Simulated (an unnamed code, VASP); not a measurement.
## One calculation of ZrTeSe, two programs

File INCAR:

```
SYSTEM = ZrTeSe
  PREC = Accurate
  ENCUT = 400
  EDIFF = 1E-6
  ISMEAR = 0
  SIGMA = 0.05
  LREAL = .FALSE.
  LASPH = .TRUE.
  NELM = 120
  ALGO = Normal
  ISIF = 2
  LWAVE = .FALSE.
  LCHARG = .FALSE.
  LDIPOL = .TRUE.
  IDIPOL = 3
  DIPOL = 0.5 0.5 0.402
  GGA = PE
  IVDW = 12
  NBANDS = 33
  GGA_COMPAT = .FALSE.
  NELMDL = -8
```

Contents of KPOINTS:

```
regular mesh
0
G
  9 9 1
  0 0 0
```

File POSCAR:

```
ZrTeSe
1.0
    3.7665602321      0.0000000000      0.0000000000
   -1.8832801161      3.2619368458      0.0000000000
    0.0000000000      0.0000000000     24.5974555228
Zr Se Te
2 2 2
Direct
    0.0000000000      0.0000000000      0.2632163300
    0.6666666667      1.5000000000      0.5526254421
    0.3333333333      0.6666666667      0.3272179008
    0.3333333333      0.8333333333      0.6166270129
    0.3333333333      0.6666666667      0.1829457521
    0.3333333333      0.8333333333      0.4723548641
```

Input for the unnamed code:

```yaml
crystal:
  lattice:
    - [3.7665602321, 0.0, 0.0]
    - [-1.8832801161, 3.2619368458, 0.0]
    - [0.0, 0.0, 24.5974555228]
  atoms:
    - { symbol: Zr, position: [0.0, 0.0, 0.26321633] }
    - { symbol: Se, position: [0.3333333333, 0.6666666667, 0.3272179008] }
    - { symbol: Te, position: [0.3333333333, 0.6666666667, 0.1829457521] }
    - { symbol: Zr, position: [0.6666666667, 1.5, 0.5526254421] }
    - { symbol: Se, position: [0.3333333333, 0.8333333333, 0.6166270129] }
    - { symbol: Te, position: [0.3333333333, 0.8333333333, 0.4723548641] }
basis:
  ecutwfc: 420
kpoints:
  mp_grid: { grid: [9, 9, 1] }
hamiltonian:
  xc: pbe
  dispersion: d3bj
scf:
  occupations: { method: gaussian, width: 0.05 }
output:
  forces: true
  eigenvalues: true
efield:
  axis: 3
  dipole_correction: true
  ramp_width: 0.04
```

Alike in both runs: task single point; functional PBE; dispersion D3(BJ); k mesh 9 × 9 × 1; occupations gaussian, width 0.05 eV; no spin polarisation.

|  | VASP | unnamed code |
| --- | --- | --- |
| version | VASP 6.6.1 | unnamed code |
| potentials or method | VASP PAW PBE potentials, release 64 (Zr_sv, Se, Te) | scalar-relativistic, plane waves, PAW |
| plane-wave cutoff (eV) | 400 | 420 |
| valence electrons in the cell | 48 | 88 |

```tsv
	VASP	unnamed code	unnamed code less VASP
gap on the k mesh at the Fermi level (eV)	0.09	0.09	+0.002
least direct gap on the mesh (eV)	0.41	0.41	+0.003
rms of the force components (eV/Å)	0.030	0.030	+0.0009
```

VASP's potentials hold 48 valence electrons a cell and the unnamed code's 88, so a difference there can come from the potentials and not from the codes.

Neither program's run includes spin-orbit coupling.

Run times:

|  | unnamed code | VASP |
| --- | --- | --- |
| wall time | 72 s | not given |
| run on | 1 thread | 1 core |
| processor | Arm Neoverse V1 | virtual AMD Turin |
| launch command | `dft run input.yaml --threads 1 --pin off --max-ram 3072MiB --backend cpu --events-out ev --progress --plain --runs-dir out` | `mpirun -np 1 vasp_std > vasp.out` |

Each time is that of a single run on a shared host, so it is rough. A time includes anything else that the run computed. The unnamed code was a development build. These times show the scale of the cost.
